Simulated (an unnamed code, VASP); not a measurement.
## Y2CF2 in VASP and in the unnamed code

INCAR

```
ALGO     = Normal         # electronic algorithm
EDIFF    = 1E-7           # SCF threshold, eV
EDIFFG   = -0.005         # ionic threshold
ENCUT    = 600            # plane-wave cutoff, eV
GGA      = PE             # functional
IBRION   = 2              # ionic algorithm
ISIF     = 3              # what is computed and relaxed
ISMEAR   = 0              # smearing method
IVDW     = 12             # dispersion correction
LASPH    = T              # aspherical terms in the spheres
LCHARG   = F              # write CHGCAR
LREAL    = F              # projectors in reciprocal space
LWAVE    = F              # write WAVECAR
NELM     = 80             # most SCF steps
NSW      = 70             # ionic steps
PREC     = Accurate       # precision mode
SIGMA    = 0.02           # smearing width, eV
```

KPOINTS

```
k-points
0
Gamma
  9 9 4
```

File POSCAR:

```
Y2CF2
1.0
    3.6592257262      0.0000000000      0.0000000000
   -1.8296128631      3.1689824371      0.0000000000
    0.0000000000      0.0000000000      6.4746274084
Y C F
2 1 2
Direct
    0.3333333333      0.6666666667      0.2096756881
    0.6666666667      0.3333333333      0.7903243119
    0.0000000000      0.0000000000      0.0000000000
    0.3333333333      0.6666666667      0.6182228897
    0.6666666667      0.3333333333      0.3817771103
```

Input for the unnamed code:

```yaml
crystal:
  lattice:
    - [3.6592257262, 0.0, 0.0]
    - [-1.8296128631, 3.1689824371, 0.0]
    - [0.0, 0.0, 6.4746274084]
  atoms:
    - { symbol: "Y", position: [0.3333333333, 0.6666666667, 0.2096756881] }
    - { symbol: "Y", position: [0.6666666667, 0.3333333333, 0.7903243119] }
    - { symbol: C, position: [0.0, 0.0, 0.0] }
    - { symbol: F, position: [0.3333333333, 0.6666666667, 0.6182228897] }
    - { symbol: F, position: [0.6666666667, 0.3333333333, 0.3817771103] }
basis:
  ecutwfc: 420
kpoints:
  mp_grid: { grid: [9, 9, 4] }
hamiltonian:
  xc: pbe
  dispersion: d3bj
scf:
  occupations: { method: gaussian, width: 0.02 }
output:
  forces: true
  stress: true
  eigenvalues: true
relax:
  adjacent_minimum: "off"
  f_tol: 0.005
  max_steps: 50
  cell: { stress_tol: 0.05 }
```

Alike in both runs: task relaxation of cell and atoms; functional PBE; dispersion D3(BJ); k mesh 9 × 9 × 4; occupations gaussian, width 0.02 eV; no spin polarisation.

|  | VASP | unnamed code |
| --- | --- | --- |
| version | VASP 6.6.1 | unnamed code |
| potentials or method | VASP PAW PBE potentials, release 64 (Y_sv, C, F) | scalar-relativistic, plane waves, PAW |
| plane-wave cutoff (eV) | 600 | 420 |
| valence electrons in the cell | 40 | 40 |

|  | VASP | unnamed code | unnamed code less VASP |
| --- | --- | --- | --- |
| gap on the k mesh at the Fermi level, each at its own relaxed structure (eV) | 1.18 | 1.18 | +0.001 |
| relaxed volume (Å³/atom) | 14.64 | 14.67 | +0.037 |
| relaxed length of the cell vector where the two differ most in proportion (Å) | 6.384 | 6.394 | +0.0097 |

Time and hardware:

- unnamed code: 26 s of wall time on 2 threads of an Arm Neoverse V1, started by `dft run input.yaml --threads 2 --pin off --max-ram 5120MiB --backend cpu --events-out ev --progress --plain --runs-dir out`.

Each time is that of a single run on a shared host, so it is rough. The unnamed code's time covers its whole relaxation, of 10 steps. The unnamed code was a development build.
